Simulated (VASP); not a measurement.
Write the native input for VASP 6.6.1 that does the following.

```
Task                   : single point
Functional             : PBEsol
Dispersion             : D3(BJ)
Potentials or basis    : VASP PAW PBE potentials, release 64 (W_sv, Se)
Cutoff                 : 520 eV
k mesh                 : 12 × 12 × 4
Occupations            : gaussian, width 0.02 eV
Spin                   : no spin polarisation
Dipole correction      : no
Further INCAR settings : ALGO = Normal; EDIFF = 1e-06; NBANDS = 35
```

The structure of WSe2 lies in POSCAR:

```
WSe2
1.0
    3.2789369293      0.0000000000      0.0000000000
   -1.6394684647      2.8396426782      0.0000000000
    0.0000000000      0.0000000000     12.3377054177
W Se
2 4
Direct
    0.6666666667      0.3333333333      0.2499762188
    0.3333333333      0.6666666667      0.7500237812
    0.3333333333      0.6666666667      0.3847238171
    0.6666666667      0.3333333333      0.8847709408
    0.3333333333      0.6666666667      0.1152290592
    0.6666666667      0.3333333333      0.6152761829
```

This cell differs from its parent crystal: biaxial strain in the a-b plane: +1.5 %, then relaxed in part.

These files were run (other wordings do the same):

INCAR

```
PREC     = Accurate       # precision mode
ENCUT    = 520            # plane-wave cutoff, eV
EDIFF    = 1E-6           # SCF threshold, eV
ISMEAR   = 0              # smearing method
SIGMA    = 0.02           # smearing width, eV
LREAL    = F              # projectors in reciprocal space
LASPH    = T              # aspherical terms in the spheres
NELM     = 80             # most SCF steps
ALGO     = Normal         # electronic algorithm
ISIF     = 2              # what is computed and relaxed
LWAVE    = F              # write WAVECAR
LCHARG   = F              # write CHGCAR
GGA      = PS             # functional
IVDW     = 12             # dispersion correction
NBANDS   = 35             # bands
```

KPOINTS

```
regular mesh
0
Gamma
  12 12 4
```

Potentials or basis: VASP PAW PBE potentials, release 64 (W_sv, Se).

Run with:

```console
$ cat potpaw_PBE.64/W_sv/POTCAR potpaw_PBE.64/Se/POTCAR > POTCAR
$ mpirun -np 1 vasp_std > vasp.out
```

Results of the run:

```
Pressure                   : -2.0 GPa
Largest force              : 0.062 eV/Å
Band gap on the k mesh     : 0.69 eV (least direct gap 1.47 eV)
Dispersion energy per atom : -0.465 eV
```

Caveat: the cell differs from its parent crystal (biaxial strain in the a-b plane: +1.5 %, then relaxed in part); the PAW data sets were made with another functional, which shifts forces and pressure a little; spin-orbit coupling is left out, which moves the levels of the heavy elements.

It took 90 s on 1 thread of Intel(R) Xeon(R) 6975P-C (Granite Rapids) (shared host), peak memory 0.38 GiB.
